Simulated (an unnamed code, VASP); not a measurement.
**One calculation of AlZnC6N6, two programs**

The input INCAR:

```
PREC = Accurate
ENCUT = 1330
EDIFF = 1E-6
ISMEAR = 0
SIGMA = 0.1
LREAL = False
LASPH = True
NELM = 120
ALGO = Normal
ISIF = 2
LWAVE = False
LCHARG = True
GGA = PE
LELF = True
LVHAR = True
NBANDS = 48
GGA_COMPAT = False
```

The input KPOINTS:

```
regular mesh
0
Gamma
  4 4 4
```

File POSCAR:

```
AlZnC6N6
1.0
    0.0000000000      5.0495000000      5.0495000000
    5.0495000000      0.0000000000      5.0495000000
    5.0495000000      5.0495000000      0.0000000000
Al Zn C N
1 1 6 6
Direct
    0.5000000000      0.5000000000      0.5000000000
    0.0000000000      0.0000000000      0.0000000000
    0.8101792300      0.1898207700      0.1898207700
    0.1898207700      0.8101792300      0.1898207700
    0.1898207700      0.1898207700      0.8101792300
    0.1898207700      0.8101792300      0.8101792300
    0.8101792300      0.1898207700      0.8101792300
    0.8101792300      0.8101792300      0.1898207700
    0.6943261700      0.3056738300      0.3056738300
    0.3056738300      0.6943261700      0.3056738300
    0.3056738300      0.3056738300      0.6943261700
    0.3056738300      0.6943261700      0.6943261700
    0.6943261700      0.3056738300      0.6943261700
    0.6943261700      0.6943261700      0.3056738300
```

Input for the unnamed code:

```yaml
crystal:
  lattice:
    - [0.0, 5.0495, 5.0495]
    - [5.0495, 0.0, 5.0495]
    - [5.0495, 5.0495, 0.0]
  atoms:
    - { symbol: Al, position: [0.5, 0.5, 0.5] }
    - { symbol: Zn, position: [0.0, 0.0, 0.0] }
    - { symbol: C, position: [0.81017923, 0.18982077, 0.18982077] }
    - { symbol: C, position: [0.18982077, 0.81017923, 0.18982077] }
    - { symbol: C, position: [0.18982077, 0.18982077, 0.81017923] }
    - { symbol: C, position: [0.18982077, 0.81017923, 0.81017923] }
    - { symbol: C, position: [0.81017923, 0.18982077, 0.81017923] }
    - { symbol: C, position: [0.81017923, 0.81017923, 0.18982077] }
    - { symbol: "N", position: [0.69432617, 0.30567383, 0.30567383] }
    - { symbol: "N", position: [0.30567383, 0.69432617, 0.30567383] }
    - { symbol: "N", position: [0.30567383, 0.30567383, 0.69432617] }
    - { symbol: "N", position: [0.30567383, 0.69432617, 0.69432617] }
    - { symbol: "N", position: [0.69432617, 0.30567383, 0.69432617] }
    - { symbol: "N", position: [0.69432617, 0.69432617, 0.30567383] }
basis:
  ecutwfc: 420
kpoints:
  mp_grid: { grid: [4, 4, 4] }
hamiltonian:
  xc: pbe
scf:
  occupations: { method: gaussian, width: 0.1 }
  lower_state_search: "off"
output:
  forces: true
  stress: true
  eigenvalues: true
```

Alike in both runs: task single point; functional PBE; k mesh 4 × 4 × 4; occupations gaussian, width 0.1 eV; no spin polarisation.

|  | VASP | unnamed code |
| --- | --- | --- |
| version | VASP 6.6.1 | unnamed code |
| potentials or method | VASP PAW PBE potentials, release 64 (Al, Zn, C_h, N_h) | scalar-relativistic, plane waves, PAW |
| plane-wave cutoff (eV) | 1330 | 420 |
| valence electrons in the cell | 69 | 69 |

The unnamed code gave:

```
gap on the k mesh at the Fermi level (eV) : none
pressure (GPa)                            : 6.7
rms of the force components (eV/Å)        : 1.402
```

Q: What did VASP give for the same quantities?

A: gap on the k mesh at the Fermi level (eV): none; pressure (GPa): 6.7; rms of the force components (eV/Å): 1.408.

Atom by atom the forces differ by 0.013 eV/Å (rms over components). A gap of «none» marks a metal or a gap that the smearing closes.

How long it took:

|  | unnamed code | VASP |
| --- | --- | --- |
| wall time | 9.5 s | not given |
| run on | 1 thread | 1 core |
| processor | Intel Xeon Platinum 8259CL (Skylake/Cascade Lake) | Intel Xeon Platinum 8259CL (Skylake/Cascade Lake) |
| launch command | `dft run input.yaml --threads 1 --pin off --max-ram 2560MiB --backend cpu --events-out ev --progress --plain --runs-dir out` | `mpirun -np 1 vasp_std > vasp.out` |

Each time is that of a single run on a shared host, so it is rough. A run may also have computed things that aren't shown. The unnamed code was a development build. These times show the scale of the cost.
